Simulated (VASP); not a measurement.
HfS2 (r.ap): single point with PBEsol

Slab: HfS2 (r.ap), a slab with vacuum.

```
S Hf
1.0
     0.00000    6.35400    0.00000
    -5.50272   -3.17700    0.00000
     0.00000    0.00000   21.08000
S Hf
6 3
Direct
  0.66667 0.66667 0.35458
  0.33360 0.00013 0.35458
  0.00013 0.33360 0.35458
  0.33329 0.33336 0.48853
  0.00021 0.66697 0.48853
  0.66690 0.00005 0.48853
  0.33346 0.66679 0.42140
  0.00013 0.00013 0.42126
  0.66680 0.33346 0.42131
```

- Program: VASP 6.6.1
- Task: single point
- Functional: PBEsol
- Potentials or basis: VASP PAW PBE potentials, release 64 (S, Hf_pv)
- Cutoff: 400 eV
- k mesh: 6 × 6 × 1
- Occupations: gaussian, width 0.04 eV
- Spin: no spin polarisation

```json
{"Largest force": "0.086 eV/Å", "Band gap on the k mesh": "1.36 eV"}
```

Forces in eV/Å, atoms in the order of the input:
```
S   -0.003  0.001  0.003
S    0.001 -0.003  0.003
S    0.002  0.002  0.003
S    0.000  0.006 -0.083
S    0.005 -0.003 -0.083
S   -0.006 -0.003 -0.083
Hf   0.000  0.000  0.076
Hf   0.000  0.000  0.079
Hf   0.000  0.000  0.086
```

Levels at points of the mesh, in eV from the valence-band top:
```
           k point  band 30  band 31  band 32  band 33  band 34  band 35  band 36  band 37
(0.00, 0.00, 0.00)    -1.68    -0.75     0.00     0.00     2.02     2.02     2.66     2.66
(0.50, 0.00, 0.00)    -1.18    -1.08    -0.44    -0.44     1.36     2.41     2.41     2.71
```

It took 13 min on 1 thread of Intel Xeon 8259CL (shared host), peak memory 0.58 GiB.

Caveat: the PAW data sets were made with another functional, which shifts forces and pressure a little; spin-orbit coupling is left out, which moves the levels of the heavy elements.
